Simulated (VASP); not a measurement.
A run of VASP 6.6.1 is set up as follows.

The input INCAR:

```
  PREC = Accurate
  ENCUT = 520
  EDIFF = 1E-6
  ISMEAR = -1
  SIGMA = 0.05
  LREAL = False
  LASPH = True
  NELM = 150
  ALGO = Normal
  ISIF = 2
  LWAVE = False
  LCHARG = False
  ISPIN = 2
  MAGMOM = 4
  LORBIT = 11
  LMAXMIX = 4
  GGA = PE
  NBANDS = 16
```

Contents of KPOINTS:

```
Automatic mesh
0
Gamma
  14 14 14
```

POSCAR

```
Mn
1.0
    2.3325505822      0.0000000000      0.0000000000
    0.0000000000      2.3325505822      0.0000000000
    0.0000000000      0.0000000000      2.3325505822
Mn
1
Direct
    0.0000000000      0.0000000000      0.0000000000
```

Potentials or basis: VASP PAW PBE potentials, release 64 (Mn_pv).

Run with:

```bash
$ cat potpaw_PBE.64/Mn_pv/POTCAR > POTCAR
$ mpirun -np 1 vasp_std > vasp.out
```

Task: Predict the pressure.

Result: -10.0 GPa.

Task: Predict the site moments.

Result: Mn +0.57 μB.

Timing: the PBE single point behind this took 23 s of wall time on one MPI rank of Intel Xeon 6975P-C (Granite Rapids). The host was shared with other jobs, which can slow a run.
